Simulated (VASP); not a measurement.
Set up this calculation in VASP 6.6.1, as the native input.

* Task: single point
* Functional: BLYP
* Dispersion: D4
* Potentials or basis: VASP PAW PBE potentials, release 64 (Bi_d, Te)
* Cutoff: 520 eV
* k mesh: 7 × 7 × 7
* Occupations: fermi-dirac, width 0.05 eV
* Spin: no spin polarisation
* Dipole correction: no
* Further INCAR settings: ALGO = Normal; EDIFF = 1e-07; NBANDS = 32

The structure of Bi2Te3 lies in POSCAR:

```
Bi2Te3
1.0
    2.2218585726      1.2827906449     10.2994407795
   -2.2218585726      1.2827906449     10.2994407795
    0.0000000000     -2.5655812900     10.2994407795
Bi Te
2 3
Direct
    0.6000000000      0.6000000000      0.6000000000
    0.4000000000      0.4000000000      0.4000000000
    0.7905000000      0.7905000000      0.7905000000
    0.2095000000      0.2095000000      0.2095000000
    0.0000000000      0.0000000000      0.0000000000
```

One way to write it, as run:

INCAR

```
SYSTEM = Bi2Te3
PREC = Accurate
ENCUT = 520
EDIFF = 1E-7
ISMEAR = -1
SIGMA = 0.05
LREAL = .False.
LASPH = .True.
NELM = 80
ALGO = Normal
ISIF = 2
LWAVE = .False.
LCHARG = .False.
GGA = B5
ALDAX = 1.0
AGGAX = 1.0
AGGAC = 1.0
ALDAC = 0.0
IVDW = 13
VDW_S6 = 1.0
VDW_S8 = 2.34076671
VDW_A1 = 0.44488865
VDW_A2 = 4.0933009
NBANDS = 32
```

KPOINTS

```
Automatic mesh
0
Gamma
  7 7 7
  0 0 0
```

Potentials or basis: VASP PAW PBE potentials, release 64 (Bi_d, Te).

Launch:

```console
$ cat potpaw_PBE.64/Bi_d/POTCAR potpaw_PBE.64/Te/POTCAR > POTCAR
$ mpirun -np 1 vasp_std > vasp.out
```

It gave:

The pressure is -0.7 GPa. The largest force is 0.166 eV/Å, the band gap on the k mesh is 0.33 eV and the dispersion energy per atom is -0.887 eV.

Caveat: the PAW data sets were made with another functional, which shifts forces and pressure a little; spin-orbit coupling is left out, which moves the levels of the heavy elements.

Run time: 15 min on 1 thread of Intel(R) Xeon(R) 6975P-C (Granite Rapids), with other jobs on the host, peak memory 1 GiB.
